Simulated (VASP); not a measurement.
Write the native input for VASP 6.6.1 that does the following.

* Task: electric field gradients
* Functional: PBE
* Potentials or basis: VASP PAW PBE potentials, release 64 (Mg, Se)
* Cutoff: 520 eV
* k mesh: 7 × 7 × 4
* Occupations: fermi-dirac, width 0.01 eV
* Spin: no spin polarisation
* Dipole correction: no
* Further INCAR settings: ALGO = Normal; EDIFF = 1e-08; NBANDS = 16

The structure of MgSe lies in POSCAR:

```
MgSe
1.0
    4.2770192051      0.0000000000      0.0000000000
   -2.1385096026      3.7040072841      0.0000000000
    0.0000000000      0.0000000000      6.9064217726
Mg Se
2 2
Direct
    0.6666666667      0.3333333333      0.4983122400
    0.3333333333      0.6666666667      0.9983122400
    0.6666666667      0.3333333333      0.8766877600
    0.3333333333      0.6666666667      0.3766877600
```

These files were run (other wordings do the same):

INCAR

```
ALGO = Normal
EDIFF = 1E-8
ENCUT = 520
GGA = PE
GGA_COMPAT = F
ISIF = 2
ISMEAR = -1
LASPH = T
LCHARG = F
LEFG = T
LREAL = F
LWAVE = F
NBANDS = 16
NELM = 120
PREC = Accurate
SIGMA = 0.01
```

KPOINTS

```
k-points
0
Gamma
  7 7 4
```

Potentials or basis: VASP PAW PBE potentials, release 64 (Mg, Se).

Launch:

```bash
$ cat potpaw_PBE.64/Mg/POTCAR potpaw_PBE.64/Se/POTCAR > POTCAR
$ mpirun -np 1 vasp_std > vasp.out
```

It gave:

The pressure is -0.7 GPa and the largest force is 0.006 eV/Å. The band gap on the k mesh is 2.49 eV and the largest electric field gradient by atom is Mg +0.8; Se -1.2 V/Å².

Caveat: without QUAD_EFG the Cq values of the log hold for a quadrupole moment of 1 mb, not for the nuclei.

Run time: 23 s on 1 thread of Intel(R) Xeon(R) 6975P-C (Granite Rapids) (shared host), peak memory 0.24 GiB.
